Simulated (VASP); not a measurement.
Crystal: B4As3N.

```
CELL_PARAMETERS angstrom
4.33717 0.00000 0.00000
0.00000 4.33717 0.00000
0.00000 0.00000 4.33717
ATOMIC_POSITIONS crystal
N 0.00000 0.00000 0.00000
B 0.75000 0.75000 0.75000
B 0.25000 0.25000 0.75000
B 0.25000 0.75000 0.25000
B 0.75000 0.25000 0.25000
As 0.50000 0.50000 0.00000
As 0.50000 0.00000 0.50000
As 0.00000 0.50000 0.50000
```

| Property | Result |
| --- | --- |
| Program | VASP 6.6.1 |
| Task | relaxation of cell and atoms |
| Functional | PBE |
| Potentials or basis | VASP PAW PBE potentials, release 64 (N, B, As) |
| Cutoff | 600 eV |
| k mesh | 6 × 6 × 6 |
| Occupations | fermi-dirac, width 0.02 eV |
| Spin | no spin polarisation |

At the start: pressure 43.7 GPa; volume 10.20 Å³/atom.

Problem. How do energy, volume and symmetry change on relaxing?

Solution. Over 10 steps the energy falls by 447.3 meV/atom and the volume is 11.69 Å³/atom (+14.7 %); space group P-43m (No. 215, to 0.1 Å) before and after.

Step by step:
```tsv
step	energy change (eV)	largest force (eV/Å)	pressure (GPa)	volume (Å³)
1	0.0000	4.8916	43.66	81.59
2	-1.2606	0.5963	-23.42	119.00
3	-3.2006	1.1268	-6.76	99.82
4	-3.2077	1.2449	-5.41	98.96
5	-3.2076	1.2966	-4.83	98.59
6	-3.5225	0.5933	-1.57	95.07
7	-3.5762	0.0361	1.02	92.98
8	-3.5764	0.0746	0.85	93.11
9	-3.5773	0.0471	-0.54	93.84
10	-3.5780	0.0010	0.00	93.55
```

Final structure:
```
N B As
1.0
     4.53956    0.00000    0.00000
     0.00000    4.53956    0.00000
     0.00000    0.00000    4.53956
N B As
1 4 3
Direct
  0.00000 0.00000 0.00000
  0.77997 0.77997 0.77997
  0.22003 0.22003 0.77997
  0.22003 0.77997 0.22003
  0.77997 0.22003 0.22003
  0.50000 0.50000 0.00000
  0.50000 0.00000 0.50000
  0.00000 0.50000 0.50000
```

The PBE cell relaxation behind this (8 atoms in its input) took 5 min of wall time on one MPI rank of Intel Xeon Platinum 8375C (Ice Lake). Launch command: `mpirun -np 1 vasp_std > vasp.out`. The host was shared, so the time is rough.
